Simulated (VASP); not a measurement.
Input of a VASP 6.6.1 run:

Contents of INCAR:

```
PREC = Accurate
ENCUT = 520
EDIFF = 1E-6
ISMEAR = -1
SIGMA = 0.1
LREAL = False
LASPH = True
NELM = 80
ALGO = Normal
ISIF = 2
LWAVE = False
LCHARG = False
GGA = PE
NBANDS = 19
```

Contents of KPOINTS:

```
Automatic mesh
0
Gamma
  17 17 9
```

File POSCAR:

```
Cr
1.0
    2.2877056977      0.0000000000      0.0000000000
   -1.1438528488      1.9812112506      0.0000000000
    0.0000000000      0.0000000000      4.0001295577
Cr
2
Direct
    0.3333333333      0.6666666667      0.2500000000
    0.6666666667      0.3333333333      0.7500000000
```

Potentials or basis: VASP PAW PBE potentials, release 64 (Cr_pv).

Run with:

```sh
$ cat potpaw_PBE.64/Cr_pv/POTCAR > POTCAR
$ mpirun -np 1 vasp_std > vasp.out
```

Q: Estimate the pressure.

A: 112.0 GPa.

Q: What does it give for the band gap on the k mesh?

A: Zero (band 12 reaches 16.04 eV, above the bottom of band 13 at 14.03 eV).

Stress tensor (GPa, compression positive):
```
112.14   0.00   0.00
  0.00 112.14   0.00
  0.00   0.00 111.61
```

Caveat: the run has no spin polarisation. Spin polarisation is off, so any magnetic state and its effect on volume and gap are missing.

Time and hardware: the PBE single point behind this (2 atoms in its input) needed 23 s of wall time on one MPI rank of Intel Xeon 6975P-C (Granite Rapids). The host was shared with other jobs, which can slow a run.
